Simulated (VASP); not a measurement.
A run of VASP 6.6.1 is set up as follows.

INCAR

```
  PREC = Accurate
  ENCUT = 600
  EDIFF = 1E-7
  ISMEAR = 0
  SIGMA = 0.02
  LREAL = F
  LASPH = T
  NELM = 120
  ALGO = Normal
  ISIF = 3
  LWAVE = F
  LCHARG = F
  GGA = CA
  IBRION = 2
  NSW = 70
  EDIFFG = -0.004
  PSTRESS = 80.0
  GGA_COMPAT = F
  NELMIN = 4
```

Contents of KPOINTS:

```
Automatic mesh
0
Gamma
  18 18 18
```

File POSCAR:

```
C
1.0
    0.0000000000      1.7584877645      1.7584877645
    1.7584877645      0.0000000000      1.7584877645
    1.7584877645      1.7584877645      0.0000000000
C
2
Direct
    0.0000000000      0.0000000000      0.0000000000
    0.2500000000      0.2500000000      0.2500000000
```

Potentials or basis: VASP PAW LDA potentials, release 64 (C).

The run is started by

```bash
$ cat potpaw_LDA.64/C/POTCAR > POTCAR
$ mpirun -np 1 vasp_std > vasp.out
```

(1) Estimate the space group after relaxing (to 0.1 Å).

(2) Predict the relaxed cell.

Answers

(1) Fd-3m (No. 227).

(2) a = 2.485 Å, b = 2.485 Å, c = 2.485 Å, α = 60.00°, β = 60.00°, γ = 60.00°.

Timing: the LDA cell relaxation behind this (2 atoms in its input) needed 50 s on one MPI rank of Intel Xeon 8481C. The host was shared with other jobs.
